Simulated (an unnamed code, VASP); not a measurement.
## Two plane-wave programs on NaAl

Contents of INCAR:

```
  PREC = Accurate
  ENCUT = 970
  EDIFF = 1E-7
  ISMEAR = 0
  SIGMA = 0.1
  LREAL = F
  LASPH = T
  NELM = 120
  ALGO = Normal
  ISIF = 3
  LWAVE = F
  LCHARG = F
  GGA = PE
  IBRION = 2
  NSW = 90
  EDIFFG = -0.04
  GGA_COMPAT = F
  NELMIN = 4
```

KPOINTS

```
regular mesh
0
Gamma
  6 6 6
```

POSCAR

```
NaAl
1.0
    0.0000000000      2.6280965518      2.6280965518
    2.6280965518      0.0000000000      2.6280965518
    2.6280965518      2.6280965518      0.0000000000
Na Al
1 1
Direct
    0.0000000000      0.0000000000      0.0000000000
    0.5000000000      0.5000000000      0.5000000000
```

Input for the unnamed code:

```yaml
crystal:
  lattice:
    - [0.0, 2.6280965518, 2.6280965518]
    - [2.6280965518, 0.0, 2.6280965518]
    - [2.6280965518, 2.6280965518, 0.0]
  atoms:
    - { symbol: Na, position: [0.0, 0.0, 0.0] }
    - { symbol: Al, position: [0.5, 0.5, 0.5] }
basis:
  ecutwfc: 420
kpoints:
  mp_grid: { grid: [6, 6, 6] }
hamiltonian:
  xc: pbe
scf:
  occupations: { method: gaussian, width: 0.1 }
  lower_state_search: "off"
output:
  forces: true
  stress: true
  eigenvalues: true
relax:
  adjacent_minimum: "off"
  f_tol: 0.04
  max_steps: 70
  cell: { stress_tol: 0.4 }
```

Alike in both runs: task relaxation of cell and atoms; functional PBE; k mesh 6 × 6 × 6; occupations gaussian, width 0.1 eV; no spin polarisation.

|  | VASP | unnamed code |
| --- | --- | --- |
| version | VASP 6.6.1 | unnamed code |
| potentials or method | VASP PAW PBE potentials, release 64 (Na_sv, Al), cutoff 970 eV | scalar-relativistic, plane waves, PAW |
| valence electrons in the cell | 12 | 12 |

```csv
,VASP,unnamed code,unnamed code less VASP
"gap on the k mesh at the Fermi level, each at its own relaxed structure (eV)",none,none,-
relaxed volume (Å³/atom),28.62,28.74,+0.123
relaxed cell length with the largest relative difference (Å),4.326,4.332,+0.0062
```

A gap of «none» marks a metal or a gap that the smearing closes.

Noted on VASP's run: the volume moved by over 15 %.

Run times:

|  | unnamed code | VASP |
| --- | --- | --- |
| wall time | 7.5 s | not given |
| run on | 1 thread | 1 core |
| processor | Intel Xeon Platinum 8488C (Sapphire Rapids) | Intel Xeon 6975P-C (Granite Rapids) |
| launch command | `dft run input.yaml --threads 1 --pin off --max-ram 2560MiB --backend cpu --events-out ev --progress --plain --runs-dir out` | `mpirun -np 1 vasp_std > vasp.out` |

Each run was timed once on a host shared with other jobs, which can slow it. The unnamed code's time covers its whole relaxation, of 8 steps. The unnamed code was a development build.
